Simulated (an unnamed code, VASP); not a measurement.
Ta3N4: VASP beside the unnamed code

The input INCAR:

```
PREC = Accurate ; ENCUT = 700
EDIFF = 1E-6 ; ISMEAR = 0
SIGMA = 0.1 ; LREAL = F
LASPH = T ; NELM = 200
ALGO = Normal ; ISIF = 2
LWAVE = F ; LCHARG = T
ISPIN = 2 ; MAGMOM = 1 1 1 0 0 0 0
LORBIT = 11 ; LMAXMIX = 4
GGA = PE ; IVDW = 12
LELF = T ; LVHAR = T
NBANDS = 42 ; GGA_COMPAT = F
```

Contents of KPOINTS:

```
regular mesh
0
Gamma
  6 6 2
```

POSCAR

```
Ta3N4
1.0
    3.1092417368      0.0000000000      0.0000000000
   -1.5546208684      2.6926823306      0.0000000000
    0.0000000000      0.0000000000      9.9764123422
Ta N
3 4
Direct
    0.0000000000      0.0000000000      0.0000000000
    0.0000000000      0.0000000000      0.2819574443
    0.0000000000      0.0000000000      0.7180425557
    0.3333333333      0.6666666667      0.8639921577
    0.6666666667      0.3333333333      0.1360078423
    0.3333333333      0.6666666667      0.3664533820
    0.6666666667      0.3333333333      0.6335466180
```

Input for the unnamed code:

```yaml
crystal:
  lattice:
    - [3.1092417368, 0.0, 0.0]
    - [-1.5546208684, 2.6926823306, 0.0]
    - [0.0, 0.0, 9.9764123422]
  atoms:
    - { symbol: Ta, position: [0.0, 0.0, 0.0], spin: 1.0 }
    - { symbol: Ta, position: [0.0, 0.0, 0.2819574443], spin: 1.0 }
    - { symbol: Ta, position: [0.0, 0.0, 0.7180425557], spin: 1.0 }
    - { symbol: "N", position: [0.3333333333, 0.6666666667, 0.8639921577] }
    - { symbol: "N", position: [0.6666666667, 0.3333333333, 0.1360078423] }
    - { symbol: "N", position: [0.3333333333, 0.6666666667, 0.366453382] }
    - { symbol: "N", position: [0.6666666667, 0.3333333333, 0.633546618] }
basis:
  ecutwfc: 420
kpoints:
  mp_grid: { grid: [6, 6, 2] }
hamiltonian:
  xc: pbe
  dispersion: d3bj
scf:
  occupations: { method: gaussian, width: 0.1 }
  lower_state_search: "off"
output:
  forces: true
  stress: true
  eigenvalues: true
  populations: true
magnetization:
  spin_polarized: true
```

Alike in both runs: task single point; functional PBE; dispersion D3(BJ); k mesh 6 × 6 × 2; occupations gaussian, width 0.1 eV; collinear spin.

```csv
,VASP,unnamed code
version,VASP 6.6.1,unnamed code
potentials or method,"VASP PAW PBE potentials, release 64 (Ta_sv_GW, N)","scalar-relativistic, plane waves, PAW"
plane-wave cutoff (eV),700,420
valence electrons in the cell,59,59
```

|  | VASP | unnamed code | unnamed code less VASP |
| --- | --- | --- | --- |
| gap on the k mesh at the Fermi level (eV) | none | none | - |
| pressure (GPa) | 0.1 | 0.1 | -0.06 |
| traceless stress, the component that is largest in VASP (GPa) | -0.22 | -0.05 | +0.165 |
| rms of the force components (eV/Å) | 0.016 | 0.003 | -0.0136 |
| net moment per atom (μB) | 0.00 | 0.00 | 0.000 |

Atom by atom the forces differ by 0.016 eV/Å (rms over components). A gap of «none» marks a metal or a gap that the smearing closes. The unnamed code's warnings: seeded moment not kept.

The k mesh is coarse, so the values compare programs but aren't converged. Spin-orbit coupling is off throughout.

Run times:

- unnamed code: 20 s of wall time on 1 thread of an Intel Xeon at 2.5 GHz (Skylake/Cascade Lake), started by `dft run input.yaml --threads 1 --pin off --max-ram 2560MiB --backend cpu --events-out ev --progress --plain --runs-dir out`.

Each run was timed once on a host shared with other jobs, which can slow it. A time includes anything else that the run computed. The unnamed code was a development build. These times show the scale of the cost.
